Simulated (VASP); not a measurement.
Input of a VASP 6.6.1 run:

File INCAR:

```
ALGO = Normal
EDIFF = 1E-6
ENCUT = 500
GGA = PS
GGA_COMPAT = F
ISIF = 2
ISMEAR = 0
IVDW = 12
LASPH = T
LCHARG = T
LELF = T
LREAL = F
LVHAR = T
LWAVE = F
NBANDS = 49
NELM = 120
PREC = Accurate
SIGMA = 0.01
```

Contents of KPOINTS:

```
k-points
0
Gamma
  4 4 4
```

Contents of POSCAR:

```
Cs2AgSbBr6
1.0
    0.0000000000      5.8008353088      5.8008353088
    5.8008353088      0.0000000000      5.8008353088
    5.8008353088      5.8008353088      0.0000000000
Cs Ag Sb Br
2 1 1 6
Direct
    0.7500000000      0.7500000000      0.7500000000
    0.2500000000      0.2500000000      0.2500000000
    0.5000000000      0.5000000000      0.5000000000
    0.0000000000      0.0000000000      0.0000000000
    0.7515540000      0.2484460000      0.2484460000
    0.2484460000      0.2484460000      0.7515540000
    0.2484460000      0.7515540000      0.7515540000
    0.2484460000      0.7515540000      0.2484460000
    0.7515540000      0.2484460000      0.7515540000
    0.7515540000      0.7515540000      0.2484460000
```

Potentials or basis: VASP PAW PBE potentials, release 64 (Cs_sv, Ag, Sb, Br).

Launch:

```bash
$ cat potpaw_PBE.64/Cs_sv/POTCAR potpaw_PBE.64/Ag/POTCAR potpaw_PBE.64/Sb/POTCAR potpaw_PBE.64/Br/POTCAR > POTCAR
$ mpirun -np 1 vasp_std > vasp.out
```

Q: Predict the largest force.

A: 0.121 eV/Å.

Q: What does it give for the dispersion energy per atom?

A: -0.212 eV.

Forces in eV/Å, atoms in the order of the input:
```
Cs   0.000  0.000  0.000
Cs   0.000  0.000  0.000
Ag   0.000  0.000  0.000
Sb   0.000  0.000  0.000
Br  -0.121  0.000  0.000
Br   0.000  0.000 -0.121
Br   0.121  0.000  0.000
Br   0.000 -0.121  0.000
Br   0.000  0.121  0.000
Br   0.000  0.000  0.121
```

Caveat: the cell stands under tension; the PAW data sets were made with another functional, which shifts forces and pressure a little.

Cost: the PBEsol+D3(BJ) single point behind this (10 atoms in its input) needed 3.3 min on one MPI rank of Intel Xeon (Emerald Rapids). The host was shared with other jobs, which can slow a run.
